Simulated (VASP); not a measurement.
Wanted: the native input for a VASP 6.6.1 run.

- Task: single point
- Functional: PBE
- Potentials or basis: VASP PAW PBE potentials, release 64 (K_sv)
- Cutoff: 500 eV
- k mesh: 6 × 6 × 6
- Occupations: gaussian, width 0.05 eV
- Spin: no spin polarisation
- Dipole correction: no
- Further INCAR settings: ALGO = Normal; EDIFF = 1e-06; NBANDS = 10

The structure of K lies in POSCAR:

```
K
1.0
   -2.6492160726      2.6492160726      2.6492160726
    2.6492160726     -2.6492160726      2.6492160726
    2.6492160726      2.6492160726     -2.6492160726
K
1
Direct
    0.0000000000      0.0000000000      0.0000000000
```

The input as run:

INCAR

```
ALGO = Normal
EDIFF = 1E-6
ENCUT = 500
GGA = PE
GGA_COMPAT = F
ISIF = 2
ISMEAR = 0
LASPH = T
LCHARG = T
LELF = T
LREAL = F
LVHAR = T
LWAVE = F
NBANDS = 10
NELM = 120
PREC = Accurate
SIGMA = 0.05
```

KPOINTS

```
k-points
0
Gamma
  6 6 6
```

Potentials or basis: VASP PAW PBE potentials, release 64 (K_sv).

The run is started by

```console
$ cat potpaw_PBE.64/K_sv/POTCAR > POTCAR
$ mpirun -np 1 vasp_std > vasp.out
```

It gave:

```yaml
Pressure: 0.0 GPa
Band_gap_on_the_k_mesh: zero (an odd number of electrons rules out a gap without spin polarisation)
```

It took 15 s on 1 thread of Intel Xeon 8481C, on a shared host, peak memory 0.2 GiB.
